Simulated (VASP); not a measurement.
Wanted: the native input for a VASP 6.6.1 run.

```yaml
Task: single point
Functional: LDA
Potentials_or_basis: VASP PAW LDA potentials, release 64 (Ag)
Cutoff: 500 eV
k_mesh: 5 × 5 × 39
Occupations: gaussian, width 0.1 eV
Spin: no spin polarisation
Dipole_correction: no
Further_INCAR_settings: ALGO = Normal; EDIFF = 1e-06; NBANDS = 24
```

The structure of Ag lies in POSCAR:

```
Ag
1.0
    6.6368160480      0.0000000000      0.0000000000
    0.0000000000      8.1483235706      0.0000000000
    2.2122720160      1.3580539284      0.8592996872
Ag
3
Direct
    0.0000000000      0.6666666667      0.0000000000
    0.0000000000      0.3333333333      0.0000000000
    0.0000000000      0.0000000000      0.0000000000
```

The input as run:

INCAR

```
SYSTEM = Ag
ALGO = Normal ; EDIFF = 1E-6
ENCUT = 500 ; GGA = CA
GGA_COMPAT = .False. ; ISIF = 2
ISMEAR = 0 ; LASPH = .True.
LCHARG = .False. ; LREAL = .False.
LWAVE = .False. ; NBANDS = 24
NELM = 120 ; PREC = Accurate
SIGMA = 0.1
```

KPOINTS

```
k-points
0
Gamma
  5 5 39
  0 0 0
```

Potentials or basis: VASP PAW LDA potentials, release 64 (Ag).

Command:

```bash
$ cat potpaw_LDA.64/Ag/POTCAR > POTCAR
$ mpirun -np 1 vasp_std > vasp.out
```

Results of the run:

```
Pressure               : 6.5 GPa
Band gap on the k mesh : zero (an odd number of electrons rules out a gap without spin polarisation)
```

Caveat: the stress differs along the axes, from -1 to 10 GPa.

Run time: 19 min on 1 thread of Oxide Virtual Turin-like Processor (shared host), peak memory 0.45 GiB.
